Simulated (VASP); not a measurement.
# BiN (Fd-3m) in VASP: further runs

The runs below take BiN through single point, with PBE.

All numbers are computed with VASP 6.6.1; they aren't measurements. Logs are shortened: lines on timing, memory, paths and dates and some standing lists are left out, and cuts for length are marked.

## (1) The cell of the first run

It takes space group Fd-3m (No. 227, cubic). The conventional cell has a = 6.720 Å, b = 6.720 Å, c = 6.720 Å, α = 90.00°, β = 90.00°, γ = 90.00°. Bi (site symmetry -43m) has 10 N at 2.91 to 3.36 Å and 4 Bi at 2.91 Å within 3.8 Å. N (site symmetry -43m) has 10 Bi at 2.91 to 3.36 Å and 4 N at 2.91 Å within 3.8 Å.

The cell was built from a structure type or drawn by symmetry, and may not be a known phase.

## (2) Single point, PBE

INCAR reads:

```
SYSTEM = BiN
PREC = Accurate
ENCUT = 600
EDIFF = 1E-6
ISMEAR = 0
SIGMA = 0.15
LREAL = .FALSE.
LASPH = .TRUE.
NELM = 120
ALGO = Normal
ISIF = 2
LWAVE = .FALSE.
LCHARG = .FALSE.
GGA = PE
NBANDS = 28
GGA_COMPAT = .FALSE.
```

KPOINTS reads:

```
regular mesh
0
G
  3 3 3
  0 0 0
```

POSCAR reads:

```
BiN
1.0
    0.0000000000      3.3599044612      3.3599044612
    3.3599044612      0.0000000000      3.3599044612
    3.3599044612      3.3599044612      0.0000000000
Bi N
2 2
Direct
    0.0000000000      0.0000000000      0.0000000000
    0.2500000000      0.2500000000      0.2500000000
    0.7500000000      0.7500000000      0.7500000000
    0.5000000000      0.5000000000      0.5000000000
```

Potentials or basis: VASP PAW PBE potentials, release 64 (Bi_d, N).

Command:

```sh
$ cat potpaw_PBE.64/Bi_d/POTCAR potpaw_PBE.64/N/POTCAR > POTCAR
$ mpirun -np 1 vasp_std > vasp.out
```

OUTCAR:

```text
SYSTEM = BiN
   PREC = Accurate
   ENCUT = 600
   EDIFF = 1E-6
   ISMEAR = 0
   LREAL = .FALSE.
   LASPH = .TRUE.
   NELM = 120
   ISIF = 2
   GGA = PE

 ion  position               nearest neighbor table
   1  0.000  0.000  0.000-   2 2.91   2 2.91   2 2.91   2 2.91
   2  0.250  0.250  0.250-   1 2.91   1 2.91   1 2.91   1 2.91
   3  0.750  0.750  0.750-
   4  0.500  0.500  0.500-

  LATTYP: Found a face centered cubic cell.
 ALAT       =     6.7198089224

  Lattice vectors:

 A1 = (   0.0000000000,   3.3599044612,   3.3599044612)
 A2 = (   3.3599044612,   0.0000000000,   3.3599044612)
 A3 = (   3.3599044612,   3.3599044612,   0.0000000000)

Analysis of symmetry for initial positions (statically):
=====================================================================
 Subroutine PRICEL returns:
 Original cell was already a primitive cell.

 Routine SETGRP: Setting up the symmetry group for a
 face centered cubic supercell.

 Subroutine GETGRP returns: Found 48 space group operations
 (whereof 24 operations were pure point group operations)
 out of a pool of 48 trial point group operations.

The static configuration has the point symmetry T_d .
 The point group associated with its full space group is O_h .

Analysis of symmetry for dynamics (positions and initial velocities):
=====================================================================
 Subroutine PRICEL returns:
 Original cell was already a primitive cell.

 Routine SETGRP: Setting up the symmetry group for a
 face centered cubic supercell.

 Subroutine GETGRP returns: Found 48 space group operations
 (whereof 24 operations were pure point group operations)
 out of a pool of 48 trial point group operations.

The dynamic configuration has the point symmetry T_d .
 The point group associated with its full space group is O_h .

 Subroutine INISYM returns: Found 48 space group operations
 (whereof 24 operations are pure point group operations),
 and found     1 'primitive' translations

----------------------------------------------------------------------------------------

                                     Primitive cell

  volume of cell :      75.8596

  direct lattice vectors                    reciprocal lattice vectors
     0.000000000  3.359904461  3.359904461    -0.148813755  0.148813755  0.148813755
     3.359904461  0.000000000  3.359904461     0.148813755 -0.148813755  0.148813755
     3.359904461  3.359904461  0.000000000     0.148813755  0.148813755 -0.148813755

  length of vectors
     4.751622457  4.751622457  4.751622457     0.257752985  0.257752985  0.257752985

  position of ions in fractional coordinates (direct lattice)
     0.000000000  0.000000000  0.000000000
     0.250000000  0.250000000  0.250000000
     0.750000000  0.750000000  0.750000000
     0.500000000  0.500000000  0.500000000

  ion indices of the primitive-cell ions
   primitive index   ion index
                 1           1
                 2           2
                 3           3
                 4           4

----------------------------------------------------------------------------------------

 KPOINTS: regular mesh

Automatic generation of k-mesh.
 Grid dimensions read from file:
 generate k-points for:    3    3    3

 Generating k-lattice:

  Cartesian coordinates                     Fractional coordinates (reciprocal lattice)
    -0.049604585  0.049604585  0.049604585     0.333333333  0.000000000  0.000000000
     0.049604585 -0.049604585  0.049604585     0.000000000  0.333333333  0.000000000
     0.049604585  0.049604585 -0.049604585     0.000000000  0.000000000  0.333333333

  Length of vectors
     0.085917662  0.085917662  0.085917662

  Shift w.r.t. Gamma in fractional coordinates (k-lattice)
     0.000000000  0.000000000  0.000000000

 Subroutine IBZKPT returns following result:
 ===========================================

 Found      4 irreducible k-points:

 Following reciprocal coordinates:
            Coordinates               Weight
  0.000000  0.000000  0.000000      1.000000
  0.333333  0.000000  0.000000      8.000000
  0.333333  0.333333  0.000000      6.000000
 -0.333333  0.333333  0.000000     12.000000
   k-points           NKPTS =      4   k-points in BZ     NKDIM =      4   number of bands    NBANDS=     28
   number of dos      NEDOS =    301   number of ions     NIONS =      4
   total plane-waves  NPLWV =  64000
   dimension x,y,z NGX =    40 NGY =   40 NGZ =   40
   dimension x,y,z NGXF=    80 NGYF=   80 NGZF=   80
   ions per type =               2   2
   NGX,Y,Z   is equivalent  to a cutoff of  13.99, 13.99, 13.99 a.u.
   NGXF,Y,Z  is equivalent  to a cutoff of  27.99, 27.99, 27.99 a.u.
 SYSTEM =  BiN
   PREC   = accura    normal or accurate (medium, high low for compatibility)
   ISTART =      0    job   : 0-new  1-cont  2-samecut
   ICHARG =      2    charge: 1-file 2-atom 10-const
   ISPIN  =      1    spin polarized calculation?
   LNONCOLLINEAR =      F non collinear calculations
   LSORBIT =      F    spin-orbit coupling
   LASPH  =      T    aspherical Exc in radial PAW
   ENCUT  =  600.0 eV  44.10 Ry    6.64 a.u.   9.49  9.49  9.49*2*pi/ulx,y,z
   NELM   =    120;   NELMIN=  2; NELMDL= -5     # of ELM steps
   EDIFF  = 0.1E-05   stopping-criterion for ELM
   LREAL  =      F    real-space projection
   EDIFFG = 0.1E-04   stopping-criterion for IOM
   NSW    =      0    number of steps for IOM
   IBRION =     -1    ionic relax: 0-MD 1-quasi-New 2-CG
   NFREE  =      0    steps in history (QN), initial steepest desc. (CG)
   ISIF   =      2    stress and relaxation
   ISYM   =      2    0-nonsym 1-usesym 2-fastsym
   POTIM  = 0.5000    time-step for ionic-motion
   TEBEG  =    0.0;   TEEND  =   0.0 temperature during run
   PSTRESS=    0.0 pullay stress
   NELECT =      40.0000    total number of electrons
   NUPDOWN=      -1.0000    fix difference up-down
   EMIN   =  10.00;   EMAX   =-10.00  energy-range for DOS
   EFERMI =   0.00;   METHOD = LEGACY
   ISMEAR =     0;   SIGMA  =   0.15  broadening in eV -4-tet -1-fermi 0-gaus
   EFERMI_NEDOS =   21; number of points for ismear=-14 and -15
   IALGO  =     38    algorithm
   IMIX   =      4    mixing-type and parameters
     AMIX     =   0.40;   BMIX     =  1.00
     AMIX_MAG =   1.60;   BMIX_MAG =  1.00
  volume/ion in A,a.u.               =      18.96       127.98
  Fermi-wavevector in a.u.,A,eV,Ry     =   1.322588  2.499329 23.799841  1.749239
  Thomas-Fermi vector in A             =   2.452258
   LORBIT       =      0    0 simple, 1 ext, 2 COOP (PROOUT), +10 PAW based schemes
   GGA     = PE    functional components
   LHFCALC =     F    Hartree Fock is set to
   AEXX    =    0.0000 exact exchange contribution
   IVDW    =     0    specifies the selected vdW correction
   LEPSILON=     F    determine dielectric tensor
   LRPA    =     F    only Hartree local field effects (RPA)
 non-spin polarized calculation
 Gauss-broadening in eV      SIGMA  =   0.15
  energy-cutoff  :      600.00
  volume of cell :       75.86
 maximum number of plane-waves:      2637
 NGX is ok and might be reduce to    40
   NGX = 19   NGY = 19   NGZ = 19

 number of electron      40.0000001 magnetization

 Free energy of the ion-electron system (eV)
  ---------------------------------------------------
  ext. energy  EPLUGINS =         0.00000000
  ---------------------------------------------------
  free energy    TOTEN  =       -15.21350120 eV

  energy without entropy =      -15.13376060  energy(sigma->0) =      -15.17363090

 E-fermi :   6.9913     XC(G=0): -10.7815

 val. band max:        6.9295817324   @ k =  -0.3333   0.3333   0.0000
 cond. band min:       7.1353939843   @ k =  -0.3333   0.3333   0.0000
 fundamental gap:      0.2058122519
 Fermi energy:         6.9912881353

 k-point     1 :       0.0000    0.0000    0.0000
  band No.  band energies     occupation
      1     -16.5212      2.00000
      2     -16.5212      2.00000
      3     -16.5212      2.00000
      4     -16.4343      2.00000
      5     -16.4343      2.00000
      6     -16.1030      2.00000
      7     -16.1030      2.00000
      8     -16.1003      2.00000
      9     -16.1003      2.00000
     10     -16.1003      2.00000
     11      -8.1047      2.00000
     12      -4.6472      2.00000
     13      -4.0281      2.00000
     14       0.2478      2.00000
     15       5.0967      2.00000
     16       5.0967      2.00000
     17       5.0967      2.00000
     18       5.1357      2.00000
     19       5.1357      2.00000
     20       5.1357      2.00000
     21       5.5480      2.00000
     22       5.5480      2.00000
     23       5.5480      2.00000
     24      11.0076      0.00000
     25      11.0076      0.00000
     26      11.0076      0.00000
     27      14.0842      0.00000
     28      14.0842      0.00000

 k-point     2 :       0.3333    0.0000    0.0000
  band No.  band energies     occupation
      1     -16.5536      2.00000
      2     -16.5536      2.00000
      3     -16.4987      2.00000
      4     -16.3812      2.00000
      5     -16.3812      2.00000
      6     -16.1673      2.00000
      7     -16.1673      2.00000
      8     -16.1375      2.00000
      9     -16.0488      2.00000
     10     -16.0488      2.00000
     11      -7.1502      2.00000
     12      -5.1180      2.00000
     13      -4.4034      2.00000
     14      -1.7019      2.00000
     15       3.9817      2.00000
     16       3.9817      2.00000
     17       4.2207      2.00000
     18       4.7348      2.00000
     19       4.7348      2.00000
     20       6.9013      1.60362
     21       7.1583      0.11535
     22       7.1583      0.11535
     23       7.9252      0.00000
     24      11.0732      0.00000
     25      11.0732      0.00000
     26      11.7028      0.00000
     27      16.0618      0.00000
     28      16.0618      0.00000

 k-point     3 :       0.3333    0.3333    0.0000
  band No.  band energies     occupation
      1     -16.5640      2.00000
      2     -16.5640      2.00000
      3     -16.4955      2.00000
      4     -16.3507      2.00000
      5     -16.3056      2.00000
      6     -16.2902      2.00000
      7     -16.1851      2.00000
      8     -16.1041      2.00000
      9     -16.0393      2.00000
     10     -16.0393      2.00000
     11      -6.8461      2.00000
     12      -4.9800      2.00000
     13      -4.3218      2.00000
     14      -2.6728      2.00000
     15       2.3401      2.00000
     16       2.3401      2.00000
     17       5.4175      2.00000
     18       6.3666      2.00000
     19       6.3666      2.00000
     20       6.7189      1.98976
     21       7.9452      0.00000
     22       7.9452      0.00000
     23       8.2724      0.00000
     24       8.8875      0.00000
     25      12.0142      0.00000
     26      12.0142      0.00000
     27      15.1421      0.00000
     28      16.4215      0.00000

 k-point     4 :      -0.3333    0.3333    0.0000
  band No.  band energies     occupation
      1     -16.6012      2.00000
      2     -16.5747      2.00000
      3     -16.4207      2.00000
      4     -16.3095      2.00000
      5     -16.2987      2.00000
      6     -16.2800      2.00000
      7     -16.2456      2.00000
      8     -16.1845      2.00000
      9     -16.0220      2.00000
     10     -16.0006      2.00000
     11      -5.8312      2.00000
     12      -5.3160      2.00000
     13      -4.9269      2.00000
     14      -3.4259      2.00000
     15       2.6248      2.00000
     16       3.4610      2.00000
     17       4.7007      2.00000
     18       5.2325      2.00000
     19       6.5082      1.99999
     20       6.9296      1.43928
     21       7.1354      0.17426
     22       7.3184      0.00204
     23       9.4703      0.00000
     24      10.9404      0.00000
     25      11.7499      0.00000
     26      12.3231      0.00000
     27      16.4427      0.00000
     28      17.1205      0.00000

------------------------ aborting loop because EDIFF is reached ----------------------------------------

  FORCE on cell =-STRESS in cart. coord.  units (eV):
  Direction    XX          YY          ZZ          XY          YZ          ZX
  --------------------------------------------------------------------------------------
  -------------------------------------------------------------------------------------
  Total       -0.2631854     -0.2631854     -0.2631854      0.0000000     -0.0000000      0.0000000
  in kB       -5.5585519     -5.5585519     -5.5585519      0.0000000     -0.0000000      0.0000000
  external PRESSURE =      -5.5585519 kB  Pullay stress =       0.0000000 kB

 VOLUME and BASIS-vectors are now :
 -----------------------------------------------------------------------------
  energy-cutoff  :      600.00
  volume of cell :       75.86
      direct lattice vectors                 reciprocal lattice vectors
     0.000000000  3.359904461  3.359904461    -0.148813755  0.148813755  0.148813755
     3.359904461  0.000000000  3.359904461     0.148813755 -0.148813755  0.148813755
     3.359904461  3.359904461  0.000000000     0.148813755  0.148813755 -0.148813755

 POSITION                                       TOTAL-FORCE (eV/Angst)
 -----------------------------------------------------------------------------------
      0.00000      0.00000      0.00000        -0.000000      0.000000      0.000000
      1.67995      1.67995      1.67995         0.000000     -0.000000     -0.000000
      5.03986      5.03986      5.03986         0.000000      0.000000      0.000000
      3.35990      3.35990      3.35990        -0.000000     -0.000000     -0.000000
 -----------------------------------------------------------------------------------
    total drift:                               -0.000000      0.000000      0.000000

  FREE ENERGIE OF THE ION-ELECTRON SYSTEM (eV)
  ---------------------------------------------------
  free  energy   TOTEN  =       -15.2135011992 eV

  energy  without entropy=      -15.1337606025  energy(sigma->0) =      -15.17363090
```

Run time: 31 s. Hardware: 1 thread of Intel Xeon Platinum 8375C at 2.90GHz (Ice Lake), shared host; peak memory 0.22 GiB.

Results:

- Free energy: -15.2135 eV
- Pressure: -0.6 GPa
- Band gap on the k mesh: zero (bands 20 and 21 overlap by 1.38 eV)

Caveat: the k points lie up to 0.54 Å⁻¹ apart, too coarse for converged energies and pressures of a metal; spin-orbit coupling is left out, which moves the levels of the heavy elements.

## (3) Single point, PBE

This run uses another cell than the first one, of 18.91 Å³/atom.

INCAR reads:

```
SYSTEM = BiN
PREC = Accurate
ENCUT = 600
EDIFF = 1E-6
ISMEAR = 0
SIGMA = 0.15
LREAL = .False.
LASPH = .True.
NELM = 120
ALGO = Normal
ISIF = 2
LWAVE = .False.
LCHARG = .False.
GGA = PE
NBANDS = 28
GGA_COMPAT = .False.
```

KPOINTS reads:

```
regular mesh
0
Gamma
  3 3 3
  0 0 0
```

POSCAR reads:

```
BiN
1.0
    0.0000000000      3.3568749555      3.3568749555
    3.3568749555      0.0000000000      3.3568749555
    3.3568749555      3.3568749555      0.0000000000
Bi N
2 2
Direct
    0.7500000000      0.7500000000      0.7500000000
    0.5000000000      0.5000000000      0.5000000000
    0.2500000000      0.2500000000      0.2500000000
    0.0000000000      0.0000000000      0.0000000000
```

Potentials or basis: VASP PAW PBE potentials, release 64 (Bi_d, N).

Command:

```sh
$ cat potpaw_PBE.64/Bi_d/POTCAR potpaw_PBE.64/N/POTCAR > POTCAR
$ mpirun -np 1 vasp_std > vasp.out
```

OUTCAR:

```text
SYSTEM = BiN
   PREC = Accurate
   ENCUT = 600
   EDIFF = 1E-6
   ISMEAR = 0
   LREAL = .False.
   LASPH = .True.
   NELM = 120
   ISIF = 2
   GGA = PE

 ion  position               nearest neighbor table
   1  0.750  0.750  0.750-   2 2.91   2 2.91   2 2.91   2 2.91
   2  0.500  0.500  0.500-   1 2.91   1 2.91   1 2.91   1 2.91
   3  0.250  0.250  0.250-
   4  0.000  0.000  0.000-

  LATTYP: Found a face centered cubic cell.
 ALAT       =     6.7137499110

  Lattice vectors:
[... 297 lines left out ...]

  FORCE on cell =-STRESS in cart. coord.  units (eV):
  Direction    XX          YY          ZZ          XY          YZ          ZX
  --------------------------------------------------------------------------------------
  -------------------------------------------------------------------------------------
  Total       -0.1619514     -0.1619514     -0.1619514     -0.0000000      0.0000000     -0.0000000
  in kB       -3.4297284     -3.4297284     -3.4297284     -0.0000000      0.0000000     -0.0000000
  external PRESSURE =      -3.4297284 kB  Pullay stress =       0.0000000 kB

 VOLUME and BASIS-vectors are now :
 -----------------------------------------------------------------------------
  energy-cutoff  :      600.00
  volume of cell :       75.65
      direct lattice vectors                 reciprocal lattice vectors
     0.000000000  3.356874955  3.356874955    -0.148948056  0.148948056  0.148948056
     3.356874955  0.000000000  3.356874955     0.148948056 -0.148948056  0.148948056
     3.356874955  3.356874955  0.000000000     0.148948056  0.148948056 -0.148948056

 POSITION                                       TOTAL-FORCE (eV/Angst)
 -----------------------------------------------------------------------------------
      5.03531      5.03531      5.03531         0.000000      0.000000      0.000000
      3.35687      3.35687      3.35687        -0.000000     -0.000000     -0.000000
      1.67844      1.67844      1.67844         0.000000     -0.000000      0.000000
      0.00000      0.00000      0.00000         0.000000      0.000000      0.000000
 -----------------------------------------------------------------------------------
    total drift:                               -0.000000     -0.000000      0.000000

  FREE ENERGIE OF THE ION-ELECTRON SYSTEM (eV)
  ---------------------------------------------------
  free  energy   TOTEN  =       -15.2135692635 eV

  energy  without entropy=      -15.1340326481  energy(sigma->0) =      -15.17380096
```

stdout:

```text
POSCAR found type information on POSCAR BiN
 POSCAR found :  2 types and       4 ions
 scaLAPACK will be used
 LDA part: xc-table for (Slater+PW92), standard interpolation
 POSCAR, INCAR and KPOINTS ok, starting setup
 FFT: planning ... GRIDC
 FFT: planning ... GRID_SOFT
 FFT: planning ... GRID
 WAVECAR not read
 entering main loop
```

It took 28 s on 1 thread of Intel Xeon Platinum 8375C at 2.90GHz (Ice Lake), shared host; peak memory 0.23 GiB.

What came out:

| Quantity | Value |
| --- | --- |
| Free energy | -15.2136 eV |
| Pressure | -0.3 GPa |
| Band gap on the k mesh | zero (bands 20 and 21 overlap by 1.38 eV) |

Levels at points of the mesh, in eV from the Fermi level:
| k point | band 16 | band 17 | band 18 | band 19 | band 20 | band 21 | band 22 | band 23 | band 24 | band 25 |
| --- | --- | --- | --- | --- | --- | --- | --- | --- | --- | --- |
| (0.00, 0.00, 0.00) | -1.90 | -1.90 | -1.86 | -1.86 | -1.86 | -1.45 | -1.45 | -1.45 | 4.03 | 4.03 |

Caveat: the k points lie up to 0.54 Å⁻¹ apart, too coarse for converged energies and pressures of a metal; spin-orbit coupling is left out, which moves the levels of the heavy elements.
